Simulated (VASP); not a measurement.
# CrC2 (R-3m) in VASP: further runs

The runs below take CrC2 through single point, with PBE.

Program: VASP 6.6.1. These are calculated values, not measurements. Logs are shortened: lines on timing, memory, paths and dates and some standing lists are left out, and cuts for length are marked.

**1. The cell of the first run**

It takes space group R-3m (No. 166, trigonal). Conventional cell: a = 4.027 Å, b = 4.027 Å, c = 5.229 Å, α = 90.00°, β = 90.00°, γ = 120.00°. Within 2.6 Å of Cr (site symmetry -3m) lie 8 C at 1.94 to 2.33 Å. C (site symmetry 3m) has 1 C at 1.35 Å within 1.8 Å.

The cell was generated, and may not be a known phase.

**2. Single point, PBE, collinear spin, ferromagnetic start**

Input file INCAR:

```
PREC = Accurate ; ENCUT = 600
EDIFF = 1E-6 ; ISMEAR = 0
SIGMA = 0.2 ; LREAL = F
LASPH = T ; NELM = 200
ALGO = Normal ; ISIF = 2
LWAVE = F ; LCHARG = T
ISPIN = 2 ; MAGMOM = 3 0 0
LORBIT = 11 ; LMAXMIX = 4
GGA = PE ; LELF = T
LVHAR = T ; NBANDS = 21
GGA_COMPAT = F
```

Input file KPOINTS:

```
Automatic mesh
0
Gamma
  6 6 6
```

Input file POSCAR:

```
CrC2
1.0
    2.0135157199      1.1625038449      1.7428684589
   -2.0135157199      1.1625038449      1.7428684589
    0.0000000000     -2.3250076838      1.7428684628
Cr C
1 2
Direct
    0.5000000000      0.5000000000      0.5000000000
    0.8708703110      0.8708703110      0.8708703110
    0.1291296890      0.1291296890      0.1291296890
```

Potentials or basis: VASP PAW PBE potentials, release 64 (Cr_pv, C).

On the command line:

```sh
cat potpaw_PBE.64/Cr_pv/POTCAR potpaw_PBE.64/C/POTCAR > POTCAR
mpirun -np 1 vasp_std > vasp.out
```

OUTCAR:

```text
PREC = Accurate
   ENCUT = 600
   EDIFF = 1E-6
   ISMEAR = 0
   LREAL = F
   LASPH = T
   NELM = 200
   ISIF = 2
   ISPIN = 2
   LORBIT = 11
   GGA = PE

 ion  position               nearest neighbor table
   1  0.500  0.500  0.500-   2 1.94   3 1.94   3 2.33   3 2.33   2 2.33   2 2.33   3 2.33   2 2.33

   2  0.871  0.871  0.871-   3 1.35   1 1.94   1 2.33   1 2.33   1 2.33
   3  0.129  0.129  0.129-   2 1.35   1 1.94   1 2.33   1 2.33   1 2.33

  LATTYP: Found a trigonal (rhomboedric) cell.
 ALAT       =     2.9057273115
 COS(alpha) =     0.0396482459

  Lattice vectors:

 A1 = (   2.0135157199,   1.1625038449,   1.7428684589)
 A2 = (  -2.0135157199,   1.1625038449,   1.7428684589)
 A3 = (   0.0000000000,  -2.3250076838,   1.7428684628)

Analysis of symmetry for initial positions (statically):
=====================================================================
 Subroutine PRICEL returns:
 Original cell was already a primitive cell.

 Routine SETGRP: Setting up the symmetry group for a
 trigonal (rhombohedral) supercell.

 Subroutine GETGRP returns: Found 12 space group operations
 (whereof 12 operations were pure point group operations)
 out of a pool of 12 trial point group operations.

The static configuration has the point symmetry D_3d.

Analysis of symmetry for dynamics (positions and initial velocities):
=====================================================================
 Subroutine PRICEL returns:
 Original cell was already a primitive cell.

 Routine SETGRP: Setting up the symmetry group for a
 trigonal (rhombohedral) supercell.

 Subroutine GETGRP returns: Found 12 space group operations
 (whereof 12 operations were pure point group operations)
 out of a pool of 12 trial point group operations.

The dynamic configuration has the point symmetry D_3d.

Analysis of structural, dynamic, and magnetic symmetry:
=====================================================================
 Subroutine PRICEL returns:
 Original cell was already a primitive cell.

 Routine SETGRP: Setting up the symmetry group for a
 trigonal (rhombohedral) supercell.

 Subroutine GETGRP returns: Found 12 space group operations
 (whereof 12 operations were pure point group operations)
 out of a pool of 12 trial point group operations.

The overall configuration has the point symmetry D_3d.

 Subroutine INISYM returns: Found 12 space group operations
 (whereof 12 operations are pure point group operations),
 and found     1 'primitive' translations

----------------------------------------------------------------------------------------

                                     Primitive cell

  volume of cell :      24.4774

  direct lattice vectors                    reciprocal lattice vectors
     2.013515720  1.162503845  1.742868459     0.248321876  0.143368702  0.191255589
    -2.013515720  1.162503845  1.742868459    -0.248321876  0.143368702  0.191255589
     0.000000000 -2.325007684  1.742868463     0.000000000 -0.286737403  0.191255589

  length of vectors
     2.905727311  2.905727311  2.905727311     0.344669463  0.344669463  0.344669463

  position of ions in fractional coordinates (direct lattice)
     0.500000000  0.500000000  0.500000000
     0.870870311  0.870870311  0.870870311
     0.129129689  0.129129689  0.129129689

  ion indices of the primitive-cell ions
   primitive index   ion index
                 1           1
                 2           2
                 3           3

----------------------------------------------------------------------------------------

 KPOINTS: Automatic mesh

Automatic generation of k-mesh.
 Grid dimensions read from file:
 generate k-points for:    6    6    6

 Generating k-lattice:

  Cartesian coordinates                     Fractional coordinates (reciprocal lattice)
     0.041386979  0.023894784  0.031875931     0.166666667 -0.000000000 -0.000000000
    -0.041386979  0.023894784  0.031875931    -0.000000000  0.166666667 -0.000000000
     0.000000000 -0.047789567  0.031875932    -0.000000000 -0.000000000  0.166666667

  Length of vectors
     0.057444910  0.057444910  0.057444910

  Shift w.r.t. Gamma in fractional coordinates (k-lattice)
     0.000000000  0.000000000  0.000000000

 Subroutine IBZKPT returns following result:
 ===========================================

 Found     32 irreducible k-points:

 Following reciprocal coordinates:
            Coordinates               Weight
  0.000000  0.000000  0.000000      1.000000
  0.166667  0.000000 -0.000000      6.000000
  0.333333 -0.000000  0.000000      6.000000
  0.500000  0.000000  0.000000      3.000000
  0.166667  0.166667 -0.000000      6.000000
  0.333333  0.166667 -0.000000     12.000000
[... 16 lines left out ...]
  0.500000  0.500000  0.166667      6.000000
 -0.333333  0.500000  0.166667     12.000000
 [... further k-points ...]
   k-points           NKPTS =     32   k-points in BZ     NKDIM =     32   number of bands    NBANDS=     21
   number of dos      NEDOS =    301   number of ions     NIONS =      3
   total plane-waves  NPLWV =  13824
   dimension x,y,z NGX =    24 NGY =   24 NGZ =   24
   dimension x,y,z NGXF=    48 NGYF=   48 NGZF=   48
   ions per type =               1   2
   NGX,Y,Z   is equivalent  to a cutoff of  13.73, 13.73, 13.73 a.u.
   NGXF,Y,Z  is equivalent  to a cutoff of  27.46, 27.46, 27.46 a.u.
 SYSTEM =  unknown system
   PREC   = accura    normal or accurate (medium, high low for compatibility)
   ISTART =      0    job   : 0-new  1-cont  2-samecut
   ICHARG =      2    charge: 1-file 2-atom 10-const
   ISPIN  =      2    spin polarized calculation?
   LNONCOLLINEAR =      F non collinear calculations
   LSORBIT =      F    spin-orbit coupling
   LASPH  =      T    aspherical Exc in radial PAW
   ENCUT  =  600.0 eV  44.10 Ry    6.64 a.u.   5.80  5.80  5.80*2*pi/ulx,y,z
   NELM   =    200;   NELMIN=  2; NELMDL= -5     # of ELM steps
   EDIFF  = 0.1E-05   stopping-criterion for ELM
   LREAL  =      F    real-space projection
   EDIFFG = 0.1E-04   stopping-criterion for IOM
   NSW    =      0    number of steps for IOM
   IBRION =     -1    ionic relax: 0-MD 1-quasi-New 2-CG
   NFREE  =      0    steps in history (QN), initial steepest desc. (CG)
   ISIF   =      2    stress and relaxation
   ISYM   =      2    0-nonsym 1-usesym 2-fastsym
   POTIM  = 0.5000    time-step for ionic-motion
   TEBEG  =    0.0;   TEEND  =   0.0 temperature during run
   PSTRESS=    0.0 pullay stress
   NELECT =      20.0000    total number of electrons
   NUPDOWN=      -1.0000    fix difference up-down
   EMIN   =  10.00;   EMAX   =-10.00  energy-range for DOS
   EFERMI =   0.00;   METHOD = LEGACY
   ISMEAR =     0;   SIGMA  =   0.20  broadening in eV -4-tet -1-fermi 0-gaus
   EFERMI_NEDOS =   21; number of points for ismear=-14 and -15
   IALGO  =     38    algorithm
   IMIX   =      4    mixing-type and parameters
     AMIX     =   0.40;   BMIX     =  1.00
     AMIX_MAG =   1.60;   BMIX_MAG =  1.00
  volume/ion in A,a.u.               =       8.16        55.06
  Fermi-wavevector in a.u.,A,eV,Ry     =   1.530487  2.892202 31.870170  2.342391
  Thomas-Fermi vector in A             =   2.637963
   LORBIT       =     11    0 simple, 1 ext, 2 COOP (PROOUT), +10 PAW based schemes
   GGA     = PE    functional components
   LHFCALC =     F    Hartree Fock is set to
   AEXX    =    0.0000 exact exchange contribution
   IVDW    =     0    specifies the selected vdW correction
   LEPSILON=     F    determine dielectric tensor
   LRPA    =     F    only Hartree local field effects (RPA)
 spin polarized calculation
 Gauss-broadening in eV      SIGMA  =   0.20
  energy-cutoff  :      600.00
  volume of cell :       24.48
 maximum number of plane-waves:       830
   NGX = 11   NGY = 11   NGZ = 11

 number of electron      19.9999990 magnetization      -0.0240629

 number of electron      19.9999994 magnetization       0.0003285

 Free energy of the ion-electron system (eV)
  ---------------------------------------------------
  ext. energy  EPLUGINS =         0.00000000
  ---------------------------------------------------
  free energy    TOTEN  =       -24.78256893 eV

  energy without entropy =      -24.75082258  energy(sigma->0) =      -24.76669576

 E-fermi :   9.8807     XC(G=0): -13.2279

 val. band max:        9.7622546674   @ k =   0.5000   0.5000   0.3333
 cond. band min:       9.8951618885   @ k =   0.1667   0.1667  -0.0000
 fundamental gap:      0.1329072211
 Fermi energy:         9.8806876012

 spin component 1

 k-point     1 :       0.0000    0.0000    0.0000
  band No.  band energies     occupation
      1     -33.6595      1.00000
      2     -33.4429      1.00000
      3     -33.4429      1.00000
      4      -7.7605      1.00000
      5       3.7750      1.00000
      6       5.5714      1.00000
[... 550 lines left out ...]
      5       0.4136      1.00000
      6       2.4875      1.00000
[... 13 lines left out ...]
     20      25.1656      0.00000
     21      28.1443      0.00000

 [... further k-points ...]

 spin component 2

 k-point     1 :       0.0000    0.0000    0.0000
  band No.  band energies     occupation
      1     -33.6591      1.00000
      2     -33.4425      1.00000
      3     -33.4425      1.00000
      4      -7.7605      1.00000
      5       3.7750      1.00000
      6       5.5713      1.00000
[... 550 lines left out ...]
      5       0.4135      1.00000
      6       2.4875      1.00000
[... 13 lines left out ...]
     20      25.1656      0.00000
     21      28.1444      0.00000

 [... further k-points ...]

------------------------ aborting loop because EDIFF is reached ----------------------------------------

  FORCE on cell =-STRESS in cart. coord.  units (eV):
  Direction    XX          YY          ZZ          XY          YZ          ZX
  --------------------------------------------------------------------------------------
  -------------------------------------------------------------------------------------
  Total       -0.0320246     -0.0320246      0.0745512      0.0000000      0.0000000      0.0000000
  in kB       -2.0961850     -2.0961850      4.8797735      0.0000000      0.0000000      0.0000000
  external PRESSURE =       0.2291345 kB  Pullay stress =       0.0000000 kB

 VOLUME and BASIS-vectors are now :
 -----------------------------------------------------------------------------
  energy-cutoff  :      600.00
  volume of cell :       24.48
      direct lattice vectors                 reciprocal lattice vectors
     2.013515720  1.162503845  1.742868459     0.248321876  0.143368702  0.191255589
    -2.013515720  1.162503845  1.742868459    -0.248321876  0.143368702  0.191255589
     0.000000000 -2.325007684  1.742868463     0.000000000 -0.286737403  0.191255589

 POSITION                                       TOTAL-FORCE (eV/Angst)
 -----------------------------------------------------------------------------------
      0.00000      0.00000      2.61430         0.000000      0.000000      0.000000
      0.00000      0.00000      4.55344        -0.000000     -0.000000     -0.030518
      0.00000      0.00000      0.67517        -0.000000      0.000000      0.030518
 -----------------------------------------------------------------------------------
    total drift:                                0.000000      0.000000     -0.000000

  FREE ENERGIE OF THE ION-ELECTRON SYSTEM (eV)
  ---------------------------------------------------
  free  energy   TOTEN  =       -24.7825689322 eV

  energy  without entropy=      -24.7508225795  energy(sigma->0) =      -24.76669576

 total charge

# of ion       s       p       d       tot
------------------------------------------
    1        0.296   6.369   4.305  10.970
    2        0.926   1.530   0.000   2.456
    3        0.926   1.530   0.000   2.456
--------------------------------------------------
tot          2.148   9.429   4.305  15.881

 magnetization (x)

# of ion       s       p       d       tot
------------------------------------------
    1        0.000   0.000   0.000   0.000
    2       -0.000  -0.000   0.000  -0.000
    3       -0.000  -0.000   0.000  -0.000
--------------------------------------------------
tot         -0.000  -0.000   0.000   0.000
```

It took 29 s on 1 thread of Intel Xeon (Emerald Rapids), shared host; peak memory 0.16 GiB.

Results:

```
Free energy                                           : -24.7826 eV
Pressure                                              : 0.0 GPa
Largest force                                         : 0.031 eV/Å
Band gap on the k mesh                                : zero (filled and empty bands overlap)
Net moment                                            : 0.00 μB per cell
Valence electrons inside the program's atomic spheres : Cr 10.97; C 2.46
```

Forces in eV/Å, atoms in the order of the input:
```
Cr   0.000  0.000  0.000
C    0.000  0.000 -0.031
C    0.000  0.000  0.031
```

Caveat: the k points lie up to 0.36 Å⁻¹ apart, too coarse for converged energies and pressures of a metal; an empty level that is flat over the whole mesh can mark a ghost state of the potentials, or a narrow d or f band; the moments typed at the start vanished in this run.

**3. Single point, PBE, collinear spin, ferromagnetic start**

Input file INCAR:

```
ALGO = Normal
EDIFF = 1E-6
ENCUT = 600
GGA = PE
GGA_COMPAT = False
ISIF = 2
ISMEAR = 0
ISPIN = 2
LASPH = True
LCHARG = False
LMAXMIX = 4
LORBIT = 11
LREAL = False
LWAVE = False
MAGMOM = 3 0 0
NBANDS = 21
NELM = 200
PREC = Accurate
SIGMA = 0.2
```

Input file KPOINTS:

```
k-points
0
Gamma
  6 6 6
```

Input file POSCAR:

```
CrC2
1.0
    2.0139568456      1.1627585270      1.7433665974
   -2.0139568456      1.1627585270      1.7433665974
    0.0000000000     -2.3255170539      1.7433665974
Cr C
1 2
Direct
    0.0000000000      0.0000000000      0.0000000000
    0.6290927771      0.6290927771      0.6290927771
    0.3709072229      0.3709072229      0.3709072229
```

Potentials or basis: VASP PAW PBE potentials, release 64 (Cr_pv, C).

On the command line:

```sh
cat potpaw_PBE.64/Cr_pv/POTCAR potpaw_PBE.64/C/POTCAR > POTCAR
mpirun -np 1 vasp_std > vasp.out
```

Run time: 42 s. Hardware: 1 thread of Intel Xeon 8481C, shared host; peak memory 0.16 GiB.

It converged, with:

| Item | Value |
| --- | --- |
| Free energy | -24.7826 eV |
| Pressure | -0.2 GPa |
| Largest force | 0.036 eV/Å |
| Band gap on the k mesh | zero (filled and empty bands overlap) |
| Net moment | 0.00 μB per cell |
| Valence electrons inside the program's atomic spheres | Cr 10.97; C 2.46 |

Forces on the atoms (eV/Å):
```
Cr   0.000  0.000  0.000
C    0.000  0.000  0.036
C    0.000  0.000 -0.036
```

Stress tensor (GPa, compression positive):
```
-0.33  0.00  0.00
 0.00 -0.33  0.00
 0.00  0.00  0.16
```

Levels at points of the mesh, in eV from the Fermi level:
Spin up:
| k point | band 6 | band 7 | band 8 | band 9 | band 10 | band 11 | band 12 | band 13 | band 14 | band 15 |
| --- | --- | --- | --- | --- | --- | --- | --- | --- | --- | --- |
| (0.00, 0.00, 0.00) | -4.31 | -4.16 | -4.16 | -1.85 | -1.85 | 0.13 | 0.13 | 0.33 | 3.97 | 3.97 |
| (0.50, 0.00, 0.00) | -4.89 | -4.12 | -3.14 | -1.89 | 0.12 | 0.29 | 0.93 | 2.28 | 3.34 | 3.59 |
| (0.50, 0.50, 0.00) | -7.60 | -6.37 | -3.25 | -1.15 | -0.83 | -0.50 | 0.97 | 2.15 | 4.49 | 7.02 |
| (0.50, 0.50, 0.50) | -7.70 | -7.70 | -4.16 | 0.76 | 0.76 | 1.03 | 1.03 | 2.42 | 2.42 | 3.21 |
Spin down:
```csv
k point,band 8,band 9,band 10,band 11,band 12,band 13
"(0.00, 0.00, 0.00)",-4.16,-1.85,-1.85,0.13,0.13,0.33
"(0.50, 0.00, 0.00)",-3.14,-1.89,0.12,0.29,0.93,2.28
"(0.50, 0.50, 0.00)",-3.25,-1.15,-0.83,-0.50,0.97,2.15
"(0.50, 0.50, 0.50)",-4.16,0.76,0.76,1.03,1.03,2.42
```

Caveat: the k points lie up to 0.36 Å⁻¹ apart, too coarse for converged energies and pressures of a metal; an empty level that is flat over the whole mesh can mark a ghost state of the potentials, or a narrow d or f band; the moments typed at the start vanished in this run.

The gap in the log of VASP goes by the Fermi energy; the results here count the filled bands.